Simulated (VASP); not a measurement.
# In3Sb (Pm-3m) in VASP: notebook

The runs below take In3Sb through relaxation of cell and atoms, single point, with PBEsol.

Everything below comes from runs of VASP 6.6.1. Logs are shortened: lines on timing, memory, paths and dates and some standing lists are left out, and cuts for length are marked.

**1. The cell of the first run**

It takes space group Pm-3m (No. 221, cubic). The conventional cell has a = 4.840 Å, b = 4.840 Å, c = 4.840 Å, α = 90.00°, β = 90.00°, γ = 90.00°. Within 4.5 Å of Sb (site symmetry m-3m) lie 12 In at 3.42 Å. Within 4.5 Å of In (site symmetry 4/mmm) lie 4 Sb at 3.42 Å and 8 In at 3.42 Å.

**2. Relaxation of cell and atoms, PBEsol**

Contents of INCAR:

```
  PREC = Accurate
  ENCUT = 500
  EDIFF = 1E-7
  ISMEAR = -1
  SIGMA = 0.01
  LREAL = False
  LASPH = True
  NELM = 120
  ALGO = Normal
  ISIF = 3
  LWAVE = False
  LCHARG = False
  GGA = PS
  IBRION = 2
  NSW = 80
  EDIFFG = -0.03
  GGA_COMPAT = False
  NELMIN = 4
```

Contents of KPOINTS:

```
regular mesh
0
Gamma
  3 3 3
```

Contents of POSCAR:

```
In3Sb
1.0
    4.8400000000      0.0000000000      0.0000000000
    0.0000000000      4.8400000000      0.0000000000
    0.0000000000      0.0000000000      4.8400000000
Sb In
1 3
Direct
    0.0000000000      0.0000000000      0.0000000000
    0.0000000000      0.5000000000      0.5000000000
    0.5000000000      0.0000000000      0.5000000000
    0.5000000000      0.5000000000      0.0000000000
```

Potentials or basis: VASP PAW PBE potentials, release 64 (Sb, In_d).

The run is started by

```
$ cat potpaw_PBE.64/Sb/POTCAR potpaw_PBE.64/In_d/POTCAR > POTCAR
$ mpirun -np 1 vasp_std > vasp.out
```

OUTCAR:

```text
PREC = Accurate
   ENCUT = 500
   EDIFF = 1E-7
   ISMEAR = -1
   LREAL = False
   LASPH = True
   NELM = 120
   ISIF = 3
   GGA = PS
   IBRION = 2
   NSW = 80
   EDIFFG = -0.03
   NELMIN = 4

 ion  position               nearest neighbor table
   1  0.000  0.000  0.000-   2 3.42   3 3.42   4 3.42   2 3.42   3 3.42   2 3.42   4 3.42   2 3.42
                             3 3.42   4 3.42   3 3.42   4 3.42
   2  0.000  0.500  0.500-   1 3.42   3 3.42   4 3.42   1 3.42   4 3.42   1 3.42   3 3.42   1 3.42
                             3 3.42   4 3.42   4 3.42   3 3.42
   3  0.500  0.000  0.500-   1 3.42   2 3.42   4 3.42   1 3.42   4 3.42   2 3.42   4 3.42   4 3.42
                             1 3.42   2 3.42   1 3.42   2 3.42
   4  0.500  0.500  0.000-   1 3.42   2 3.42   3 3.42   2 3.42   3 3.42   1 3.42   3 3.42   3 3.42
                             1 3.42   2 3.42   2 3.42   1 3.42

  LATTYP: Found a simple cubic cell.
 ALAT       =     4.8400000000

  Lattice vectors:

 A1 = (   4.8400000000,   0.0000000000,   0.0000000000)
 A2 = (   0.0000000000,   4.8400000000,   0.0000000000)
 A3 = (   0.0000000000,   0.0000000000,   4.8400000000)

Analysis of symmetry for initial positions (statically):
=====================================================================
 Subroutine PRICEL returns:
 Original cell was already a primitive cell.

 Routine SETGRP: Setting up the symmetry group for a
 simple cubic supercell.

 Subroutine GETGRP returns: Found 48 space group operations
 (whereof 48 operations were pure point group operations)
 out of a pool of 48 trial point group operations.

The static configuration has the point symmetry O_h .

Analysis of symmetry for dynamics (positions and initial velocities):
=====================================================================
 Subroutine PRICEL returns:
 Original cell was already a primitive cell.

 Routine SETGRP: Setting up the symmetry group for a
 simple cubic supercell.

 Subroutine GETGRP returns: Found 48 space group operations
 (whereof 48 operations were pure point group operations)
 out of a pool of 48 trial point group operations.

The dynamic configuration has the point symmetry O_h .

 Subroutine INISYM returns: Found 48 space group operations
 (whereof 48 operations are pure point group operations),
 and found     1 'primitive' translations

----------------------------------------------------------------------------------------

                                     Primitive cell

  volume of cell :     113.3799

  direct lattice vectors                    reciprocal lattice vectors
     4.840000000  0.000000000  0.000000000     0.206611570  0.000000000  0.000000000
     0.000000000  4.840000000  0.000000000     0.000000000  0.206611570  0.000000000
     0.000000000  0.000000000  4.840000000     0.000000000  0.000000000  0.206611570

  length of vectors
     4.840000000  4.840000000  4.840000000     0.206611570  0.206611570  0.206611570

  position of ions in fractional coordinates (direct lattice)
     0.000000000  0.000000000  0.000000000
     0.000000000  0.500000000  0.500000000
     0.500000000  0.000000000  0.500000000
     0.500000000  0.500000000  0.000000000

  ion indices of the primitive-cell ions
   primitive index   ion index
                 1           1
                 2           2
                 3           3
                 4           4

----------------------------------------------------------------------------------------

 KPOINTS: regular mesh

Automatic generation of k-mesh.
 Grid dimensions read from file:
 generate k-points for:    3    3    3

 Generating k-lattice:

  Cartesian coordinates                     Fractional coordinates (reciprocal lattice)
     0.068870523  0.000000000  0.000000000     0.333333333  0.000000000  0.000000000
     0.000000000  0.068870523  0.000000000     0.000000000  0.333333333  0.000000000
     0.000000000  0.000000000  0.068870523     0.000000000  0.000000000  0.333333333

  Length of vectors
     0.068870523  0.068870523  0.068870523

  Shift w.r.t. Gamma in fractional coordinates (k-lattice)
     0.000000000  0.000000000  0.000000000

 Subroutine IBZKPT returns following result:
 ===========================================

 Found      4 irreducible k-points:

 Following reciprocal coordinates:
            Coordinates               Weight
  0.000000  0.000000  0.000000      1.000000
  0.333333  0.000000  0.000000      6.000000
  0.333333  0.333333  0.000000     12.000000
  0.333333  0.333333  0.333333      8.000000
   k-points           NKPTS =      4   k-points in BZ     NKDIM =      4   number of bands    NBANDS=     26
   number of dos      NEDOS =    301   number of ions     NIONS =      4
   total plane-waves  NPLWV =  46656
   dimension x,y,z NGX =    36 NGY =   36 NGZ =   36
   dimension x,y,z NGXF=    72 NGYF=   72 NGZF=   72
   ions per type =               1   3
   NGX,Y,Z   is equivalent  to a cutoff of  12.37, 12.37, 12.37 a.u.
   NGXF,Y,Z  is equivalent  to a cutoff of  24.73, 24.73, 24.73 a.u.
 SYSTEM =  unknown system
   PREC   = accura    normal or accurate (medium, high low for compatibility)
   ISTART =      0    job   : 0-new  1-cont  2-samecut
   ICHARG =      2    charge: 1-file 2-atom 10-const
   ISPIN  =      1    spin polarized calculation?
   LNONCOLLINEAR =      F non collinear calculations
   LSORBIT =      F    spin-orbit coupling
   LASPH  =      T    aspherical Exc in radial PAW
   ENCUT  =  500.0 eV  36.75 Ry    6.06 a.u.   8.82  8.82  8.82*2*pi/ulx,y,z
   NELM   =    120;   NELMIN=  4; NELMDL= -5     # of ELM steps
   EDIFF  = 0.1E-06   stopping-criterion for ELM
   LREAL  =      F    real-space projection
   EDIFFG = -.3E-01   stopping-criterion for IOM
   NSW    =     80    number of steps for IOM
   IBRION =      2    ionic relax: 0-MD 1-quasi-New 2-CG
   NFREE  =      1    steps in history (QN), initial steepest desc. (CG)
   ISIF   =      3    stress and relaxation
   ISYM   =      2    0-nonsym 1-usesym 2-fastsym
   POTIM  = 0.5000    time-step for ionic-motion
   TEBEG  =    0.0;   TEEND  =   0.0 temperature during run
   PSTRESS=    0.0 pullay stress
   NELECT =      44.0000    total number of electrons
   NUPDOWN=      -1.0000    fix difference up-down
   EMIN   =  10.00;   EMAX   =-10.00  energy-range for DOS
   EFERMI =   0.00;   METHOD = LEGACY
   ISMEAR =    -1;   SIGMA  =   0.01  broadening in eV -4-tet -1-fermi 0-gaus
   EFERMI_NEDOS =   21; number of points for ismear=-14 and -15
   IALGO  =     38    algorithm
   IMIX   =      4    mixing-type and parameters
     AMIX     =   0.40;   BMIX     =  1.00
     AMIX_MAG =   1.60;   BMIX_MAG =  1.00
  volume/ion in A,a.u.               =      28.34       191.28
  Fermi-wavevector in a.u.,A,eV,Ry     =   1.194117  2.256555 19.400770  1.425916
  Thomas-Fermi vector in A             =   2.330115
   LORBIT       =      0    0 simple, 1 ext, 2 COOP (PROOUT), +10 PAW based schemes
   GGA     = PS    functional components
   LHFCALC =     F    Hartree Fock is set to
   AEXX    =    0.0000 exact exchange contribution
   IVDW    =     0    specifies the selected vdW correction
   LEPSILON=     F    determine dielectric tensor
   LRPA    =     F    only Hartree local field effects (RPA)
 conjugate gradient relaxation of ions
 non-spin polarized calculation
  energy-cutoff  :      500.00
  volume of cell :      113.38
 maximum number of plane-waves:      2897
 NGX is ok and might be reduce to    36

--------------------------------------- Ionic step        1  -------------------------------------------

 number of electron      43.9999991 magnetization

 Free energy of the ion-electron system (eV)
  ---------------------------------------------------
  ext. energy  EPLUGINS =         0.00000000
  ---------------------------------------------------
  free energy    TOTEN  =       -13.18315191 eV

  energy without entropy =      -13.17892315  energy(sigma->0) =      -13.18103753

------------------------ aborting loop because EDIFF is reached ----------------------------------------

  FORCE on cell =-STRESS in cart. coord.  units (eV):
  Direction    XX          YY          ZZ          XY          YZ          ZX
  --------------------------------------------------------------------------------------
  -------------------------------------------------------------------------------------
  Total       -1.1937146     -1.1937146     -1.1937146      0.0000000      0.0000000     -0.0000000
  in kB      -16.8684432    -16.8684432    -16.8684432      0.0000000      0.0000000     -0.0000000
  external PRESSURE =     -16.8684432 kB  Pullay stress =       0.0000000 kB

 VOLUME and BASIS-vectors are now :
 -----------------------------------------------------------------------------
  energy-cutoff  :      500.00
  volume of cell :      113.38
      direct lattice vectors                 reciprocal lattice vectors
     4.840000000  0.000000000  0.000000000     0.206611570  0.000000000  0.000000000
     0.000000000  4.840000000  0.000000000     0.000000000  0.206611570  0.000000000
     0.000000000  0.000000000  4.840000000     0.000000000  0.000000000  0.206611570
[... 77 lines left out ...]
 POSITION                                       TOTAL-FORCE (eV/Angst)
 -----------------------------------------------------------------------------------
      0.00000      0.00000      0.00000        -0.000000     -0.000000      0.000000
      0.00000      2.35637      2.35637         0.000000      0.000000      0.000000
      2.35637     -0.00000      2.35637         0.000000      0.000000      0.000000
      2.35637      2.35637     -0.00000        -0.000000     -0.000000      0.000000
 -----------------------------------------------------------------------------------
    total drift:                                0.000000      0.000000      0.000000

  FREE ENERGIE OF THE ION-ELECTRON SYSTEM (eV)
  ---------------------------------------------------
  free  energy   TOTEN  =       -13.2133992592 eV

  energy  without entropy=      -13.2065405260  energy(sigma->0) =      -13.20996989

--------------------------------------- Ionic step        4  -------------------------------------------

 number of electron      44.0000050 magnetization

 Free energy of the ion-electron system (eV)
  ---------------------------------------------------
  ext. energy  EPLUGINS =         0.00000000
  ---------------------------------------------------
  free energy    TOTEN  =       -13.21667708 eV

  energy without entropy =      -13.20831362  energy(sigma->0) =      -13.21249535

 E-fermi :   7.8659     XC(G=0): -10.3151

 val. band max:        7.8524007390   @ k =   0.3333   0.0000   0.0000
 cond. band min:       7.8684094227   @ k =   0.3333   0.3333   0.0000
 fundamental gap:      0.0160086837
 Fermi energy:         7.8658564588

 k-point     1 :       0.0000    0.0000    0.0000
  band No.  band energies     occupation
      1      -7.2591      2.00000
      2      -7.2578      2.00000
      3      -7.2578      2.00000
      4      -7.2578      2.00000
      5      -7.1157      2.00000
      6      -7.1157      2.00000
[... 18 lines left out ...]
     25       9.7547      0.00000
     26      11.2900      0.00000
[... 107 lines left out ...]
 POSITION                                       TOTAL-FORCE (eV/Angst)
 -----------------------------------------------------------------------------------
      0.00000      0.00000      0.00000        -0.000000     -0.000000      0.000000
      0.00000      2.37253      2.37253         0.000000      0.000000      0.000000
      2.37253     -0.00000      2.37253         0.000000      0.000000      0.000000
      2.37253      2.37253     -0.00000        -0.000000     -0.000000      0.000000
 -----------------------------------------------------------------------------------
    total drift:                                0.000000      0.000000      0.000000

  FREE ENERGIE OF THE ION-ELECTRON SYSTEM (eV)
  ---------------------------------------------------
  free  energy   TOTEN  =       -13.2166770806 eV

  energy  without entropy=      -13.2083136154  energy(sigma->0) =      -13.21249535

 reached required accuracy - stopping structural energy minimisation
```

Wall time 48 s (1 thread of Intel Xeon 8481C, shared host); peak memory 0.21 GiB.

What came out:

```
Free energy                           : -13.2167 eV
Relaxed volume                        : 26.71 Å³/atom
Relaxed cell                          : a = 4.745 Å, b = 4.745 Å, c = 4.745 Å, α = 90.00°, β = 90.00°, γ = 90.00°
Space group after relaxing (to 0.1 Å) : Pm-3m (No. 221)
Energy gained by relaxing             : 8.4 meV/atom
Ionic steps                           : 4
Pressure after relaxing               : -0.1 GPa
Band gap on the k mesh                : zero (bands 22 and 23 overlap by 0.65 eV)
```

Step by step:
```csv
step,energy change (eV),largest force (eV/Å),pressure (GPa),volume (Å³)
1,0.0000,0.0000,-1.69,113.38
2,-0.0305,0.0000,-0.46,108.55
3,-0.0302,0.0000,0.61,104.67
4,-0.0335,0.0000,-0.09,106.84
```

Final structure:
```
CELL_PARAMETERS angstrom
4.74507 0.00000 0.00000
0.00000 4.74507 0.00000
0.00000 0.00000 4.74507
ATOMIC_POSITIONS crystal
Sb 0.00000 0.00000 0.00000
In 0.00000 0.50000 0.50000
In 0.50000 0.00000 0.50000
In 0.50000 0.50000 0.00000
```

Caveat: the k points lie up to 0.44 Å⁻¹ apart in the final cell, too coarse for converged energies and pressures of a metal; semilocal functionals underestimate gaps, and a narrow one can read as zero; the PAW data sets were made with another functional, which shifts forces and pressure a little; spin-orbit coupling is left out, which moves the levels of the heavy elements.

(Part 1 of 2 ends here.)

The gap in the log of VASP goes by the Fermi energy; the results here count the filled bands.